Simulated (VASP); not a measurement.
The system is Mg5O.

```xyz
6
Lattice="3.7797 0.0000 0.0000 0.0000 3.7797 0.0000 0.0000 0.0000 6.6485" Properties=species:S:1:pos:R:3 pbc="T T T"
Mg    1.8898    0.0000    0.0000
Mg    0.0000    1.8898    0.0000
Mg    1.8898    1.8898    0.0000
Mg    1.8898    1.8898    4.5039
Mg    1.8898    1.8898    2.1446
O     0.0000    0.0000    0.0000
```

The cell was generated, and may not be a known phase.

- Program: VASP 6.6.1
- Task: relaxation of cell and atoms
- Functional: PBE
- Potentials or basis: VASP PAW PBE potentials, release 64 (Mg, O)
- Cutoff: 600 eV
- k mesh: 4 × 4 × 3
- Occupations: gaussian, width 0.2 eV
- Spin: no spin polarisation

At the start: pressure 64.9 GPa; volume 15.83 Å³/atom.

Problem. Where does the relaxation end?

Solution. Over 7 steps the energy falls by 2151.2 meV/atom and the volume is 34.60 Å³/atom (+118.6 %); space group P4/mmm (No. 123, to 0.1 Å) before and after.

The path:
```tsv
step	energy change (eV)	largest force (eV/Å)	pressure (GPa)	volume (Å³)
1	0.0000	3.7462	64.88	94.98
2	-12.5974	1.8416	-0.56	213.06
3	-12.6182	1.7232	1.80	194.12
4	-12.6424	1.7931	0.56	203.27
5	-12.8540	0.6934	-0.24	208.61
6	-12.8880	0.2024	-0.63	212.10
7	-12.9070	0.0715	-0.13	207.63
```

Final structure:
```cif
data_structure
_symmetry_space_group_name_H-M 'P 1'
_symmetry_Int_Tables_number 1
_cell_length_a 4.9438
_cell_length_b 4.9438
_cell_length_c 8.4951
_cell_angle_alpha 90.000
_cell_angle_beta 90.000
_cell_angle_gamma 90.000
_cell_volume 207.63
loop_
_atom_site_label
_atom_site_type_symbol
_atom_site_fract_x
_atom_site_fract_y
_atom_site_fract_z
_atom_site_occupancy
Mg1 Mg 0.50000 0.00000 0.00000 1
Mg2 Mg 0.00000 0.50000 0.00000 1
Mg3 Mg 0.50000 0.50000 0.00000 1
Mg4 Mg 0.50000 0.50000 0.66968 1
Mg5 Mg 0.50000 0.50000 0.33032 1
O1 O 0.00000 0.00000 0.00000 1
```

Caveat: the k points lie up to 0.32 Å⁻¹ apart in the final cell, too coarse for converged energies and pressures of a metal; the volume moved by over 15 % at a fixed basis, so the end points are rough; the relaxation stopped at a loose force limit of 0.08 eV/Å, so its end isn't a converged minimum.

Timing: the PBE cell relaxation behind this (6 atoms in its input) took 2.2 min of wall time on one MPI rank of Intel Xeon (Emerald Rapids). The command was `mpirun -np 1 vasp_std > vasp.out`. The host was shared, so the time is rough.
